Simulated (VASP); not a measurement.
# MgS in VASP: further runs

The runs below take MgS through single point, with PBE.

Program: VASP 6.6.1. These are calculated values, not measurements. Logs are shortened: lines on timing, memory, paths and dates and some standing lists are left out, and cuts for length are marked.

### 1 The cell of the first run

The cell holds layers a few Å apart, 4 atoms: a = 3.679 Å, b = 3.679 Å, c = 7.772 Å, α = 61.75°, β = 61.75°, γ = 60.00°.

### 2 Single point, PBE

Input file INCAR:

```
PREC = Accurate
ENCUT = 520
EDIFF = 1E-6
ISMEAR = 1
SIGMA = 0.15
LREAL = False
LASPH = True
NELM = 120
ALGO = Normal
ISIF = 2
LWAVE = False
LCHARG = False
GGA = PE
NBANDS = 16
GGA_COMPAT = False
NELMDL = -8
```

Input file KPOINTS:

```
regular mesh
0
Gamma
  5 5 5
```

Input file POSCAR:

```
MgS
1.0
    0.0000000000      2.6016500000      2.6016500000
    2.6016500000      0.0000000000      2.6016500000
    5.4919751346      5.4919751346     -0.2886751346
Mg S
2 2
Direct
    0.0000000000      0.0000000000      0.0000000000
    0.0256085095      0.0256085095      0.4615872358
    0.5128042547      0.5128042547      0.2307936179
    0.5384127642      0.5384127642      0.6923808537
```

Potentials or basis: VASP PAW PBE potentials, release 64 (Mg, S).

Launch:

```
$ cat potpaw_PBE.64/Mg/POTCAR potpaw_PBE.64/S/POTCAR > POTCAR
$ mpirun -np 1 vasp_std > vasp.out
```

OUTCAR:

```text
PREC = Accurate
   ENCUT = 520
   EDIFF = 1E-6
   ISMEAR = 1
   LREAL = False
   LASPH = True
   NELM = 120
   ISIF = 2
   GGA = PE
   NELMDL = -8

 ion  position               nearest neighbor table
   1  0.000  0.000  0.000-   3 2.60   3 2.60   3 2.60   4 2.92   4 2.92   4 2.92
   2  0.026  0.026  0.462-   3 2.60   4 2.60   4 2.60   4 2.60   3 2.60   3 2.60
   3  0.513  0.513  0.231-   2 2.60   1 2.60   1 2.60   1 2.60   2 2.60   2 2.60
   4  0.538  0.538  0.692-   2 2.60   2 2.60   2 2.60   1 2.92   1 2.92   1 2.92

  LATTYP: Found a trigonal (rhomboedric) cell.
 ALAT       =     6.8461485265
 COS(alpha) =     0.8555873933

  Lattice vectors:

 A1 = (   5.4919751346,   2.8903251346,  -2.8903251346)
 A2 = (   2.8903251346,   2.8903251346,  -5.4919751346)
 A3 = (   2.8903251346,   5.4919751346,  -2.8903251346)

Analysis of symmetry for initial positions (statically):
=====================================================================
 Subroutine PRICEL returns:
 Original cell was already a primitive cell.

 Routine SETGRP: Setting up the symmetry group for a
 trigonal (rhombohedral) supercell.

 Subroutine GETGRP returns: Found  6 space group operations
 (whereof  6 operations were pure point group operations)
 out of a pool of 12 trial point group operations.

The static configuration has the point symmetry C_3v.

Analysis of symmetry for dynamics (positions and initial velocities):
=====================================================================
 Subroutine PRICEL returns:
 Original cell was already a primitive cell.

 Routine SETGRP: Setting up the symmetry group for a
 trigonal (rhombohedral) supercell.

 Subroutine GETGRP returns: Found  6 space group operations
 (whereof  6 operations were pure point group operations)
 out of a pool of 12 trial point group operations.

The dynamic configuration has the point symmetry C_3v.

 Subroutine INISYM returns: Found  6 space group operations
 (whereof  6 operations are pure point group operations),
 and found     1 'primitive' translations

----------------------------------------------------------------------------------------

                                     Primitive cell

  volume of cell :      76.2997

[... 84 lines left out ...]
   ENCUT  =  520.0 eV  38.22 Ry    6.18 a.u.   6.84  6.84 14.45*2*pi/ulx,y,z
   NELM   =    120;   NELMIN=  2; NELMDL= -8     # of ELM steps
   EDIFF  = 0.1E-05   stopping-criterion for ELM
   LREAL  =      F    real-space projection
   EDIFFG = 0.1E-04   stopping-criterion for IOM
   NSW    =      0    number of steps for IOM
   IBRION =     -1    ionic relax: 0-MD 1-quasi-New 2-CG
   NFREE  =      0    steps in history (QN), initial steepest desc. (CG)
   ISIF   =      2    stress and relaxation
   ISYM   =      2    0-nonsym 1-usesym 2-fastsym
   POTIM  = 0.5000    time-step for ionic-motion
   TEBEG  =    0.0;   TEEND  =   0.0 temperature during run
   PSTRESS=    0.0 pullay stress
   NELECT =      16.0000    total number of electrons
   NUPDOWN=      -1.0000    fix difference up-down
   EMIN   =  10.00;   EMAX   =-10.00  energy-range for DOS
   EFERMI =   0.00;   METHOD = LEGACY
   ISMEAR =     1;   SIGMA  =   0.15  broadening in eV -4-tet -1-fermi 0-gaus
   EFERMI_NEDOS =   21; number of points for ismear=-14 and -15
   IALGO  =     38    algorithm
   IMIX   =      4    mixing-type and parameters
     AMIX     =   0.40;   BMIX     =  1.00
     AMIX_MAG =   1.60;   BMIX_MAG =  1.00
  volume/ion in A,a.u.               =      19.07       128.72
  Fermi-wavevector in a.u.,A,eV,Ry     =   0.972614  1.837974 12.870814  0.945978
  Thomas-Fermi vector in A             =   2.102927
   LORBIT       =      0    0 simple, 1 ext, 2 COOP (PROOUT), +10 PAW based schemes
   GGA     = PE    functional components
   LHFCALC =     F    Hartree Fock is set to
   AEXX    =    0.0000 exact exchange contribution
   IVDW    =     0    specifies the selected vdW correction
   LEPSILON=     F    determine dielectric tensor
   LRPA    =     F    only Hartree local field effects (RPA)
 non-spin polarized calculation
 Methfessel and Paxton  Order N= 1 SIGMA  =   0.15
  energy-cutoff  :      520.00
  volume of cell :       76.30
 maximum number of plane-waves:      2068
   NGX = 13   NGY = 13   NGZ = 29

 number of electron      16.0000000 magnetization

 Free energy of the ion-electron system (eV)
  ---------------------------------------------------
  ext. energy  EPLUGINS =         0.00000000
  ---------------------------------------------------
  free energy    TOTEN  =       -16.54686695 eV

  energy without entropy =      -16.54763797  energy(sigma->0) =      -16.54712396

 E-fermi :   3.8951     XC(G=0):  -9.3547

 val. band max:        3.7886489856   @ k =   0.0000   0.0000   0.0000
 cond. band min:       5.8561021205   @ k =   0.0000   0.0000   0.0000
 fundamental gap:      2.0674531350
 Fermi energy:         3.8951457571

 k-point     1 :       0.0000    0.0000    0.0000
  band No.  band energies     occupation
      1      -9.5480      2.00000
      2      -7.9171      2.00000
      3      -1.6424      2.00000
      4       2.3234      2.00000
      5       2.3234      2.00000
      6       2.6663      2.00000
[... 338 lines left out ...]
      3      -1.1377      2.00000
      4      -0.0002      2.00000
      5       0.3898      2.00000
      6       1.5274      2.00000
[... 8 lines left out ...]
     15      11.8734      0.00000
     16      12.1581      0.00000

------------------------ aborting loop because EDIFF is reached ----------------------------------------

  FORCE on cell =-STRESS in cart. coord.  units (eV):
  Direction    XX          YY          ZZ          XY          YZ          ZX
  --------------------------------------------------------------------------------------
  -------------------------------------------------------------------------------------
  Total       -1.4643241     -1.4643241     -1.4643241     -1.4614974      1.4614974      1.4614974
  in kB      -30.7485747    -30.7485747    -30.7485747    -30.6892169     30.6892169     30.6892169
  external PRESSURE =     -30.7485747 kB  Pullay stress =       0.0000000 kB

 VOLUME and BASIS-vectors are now :
 -----------------------------------------------------------------------------
  energy-cutoff  :      520.00
  volume of cell :       76.30
      direct lattice vectors                 reciprocal lattice vectors
     0.000000000  2.601650000  2.601650000    -0.187264138  0.197107318  0.187264138
     2.601650000  0.000000000  2.601650000     0.197107318 -0.187264138  0.187264138
     5.491975135  5.491975135 -0.288675135     0.088710479  0.088710479 -0.088710479

 POSITION                                       TOTAL-FORCE (eV/Angst)
 -----------------------------------------------------------------------------------
      0.00000      0.00000      0.00000        -0.635283     -0.635283      0.635283
      2.60165      2.60165      0.00000         0.606672      0.606672     -0.606672
      2.60165      2.60165      2.60165        -0.478502     -0.478502      0.478502
      5.20330      5.20330      2.60165         0.507113      0.507113     -0.507113
 -----------------------------------------------------------------------------------
    total drift:                               -0.000073     -0.000073      0.000071

  FREE ENERGIE OF THE ION-ELECTRON SYSTEM (eV)
  ---------------------------------------------------
  free  energy   TOTEN  =       -16.5468669524 eV

  energy  without entropy=      -16.5476379652  energy(sigma->0) =      -16.54712396
```

OSZICAR:

```text
N       E                     dE             d eps       ncg     rms          rms(c)
DAV:   1     0.597814780327E+02    0.59781E+02   -0.63848E+03   608   0.828E+02
DAV:   2    -0.123197046708E+02   -0.72101E+02   -0.65335E+02   864   0.136E+02
DAV:   3    -0.175247691196E+02   -0.52051E+01   -0.51839E+01   824   0.406E+01
DAV:   4    -0.175794176207E+02   -0.54649E-01   -0.54639E-01   768   0.509E+00
DAV:   5    -0.175802857010E+02   -0.86808E-03   -0.86805E-03   848   0.650E-01
DAV:   6    -0.175803048675E+02   -0.19166E-04   -0.19166E-04   760   0.101E-01
DAV:   7    -0.175803053497E+02   -0.48221E-06   -0.48200E-06   832   0.150E-02
DAV:   8    -0.175803053606E+02   -0.10950E-07   -0.11044E-07   560   0.256E-03    0.598E+00
DAV:   9    -0.166528060448E+02    0.92750E+00   -0.11717E+00   728   0.540E+00    0.449E+00
DAV:  10    -0.165535246423E+02    0.99281E-01   -0.37797E-01   832   0.308E+00    0.310E+00
DAV:  11    -0.165499042688E+02    0.36204E-02   -0.53565E-02   800   0.143E+00    0.154E+00
DAV:  12    -0.165468095534E+02    0.30947E-02   -0.81554E-03   712   0.540E-01    0.320E-01
DAV:  13    -0.165468548701E+02   -0.45317E-04   -0.52275E-04   872   0.127E-01    0.183E-01
DAV:  14    -0.165468612244E+02   -0.63543E-05   -0.94150E-05   840   0.643E-02    0.303E-02
DAV:  15    -0.165468668285E+02   -0.56041E-05   -0.29368E-05   880   0.375E-02    0.201E-02
DAV:  16    -0.165468681846E+02   -0.13561E-05   -0.41295E-06   864   0.119E-02    0.221E-02
DAV:  17    -0.165468671521E+02    0.10325E-05   -0.75467E-07   424   0.523E-03    0.725E-03
DAV:  18    -0.165468669524E+02    0.19966E-06   -0.32145E-07   352   0.314E-03
   1 F= -.16546867E+02 E0= -.16547124E+02  d E =0.771013E-03
```

It took 42 s on 1 thread of Intel Xeon 8481C, shared host; peak memory 0.21 GiB.

Results:

| Quantity | Value |
| --- | --- |
| Free energy | -16.5469 eV |
| Largest force | 1.100 eV/Å |
| Band gap on the k mesh | 2.07 eV |

Forces in eV/Å, atoms in the order of the input:
```
Mg  -0.635 -0.635  0.635
Mg   0.607  0.607 -0.607
S   -0.479 -0.479  0.479
S    0.507  0.507 -0.507
```

(Part 1 of 2 ends here.)
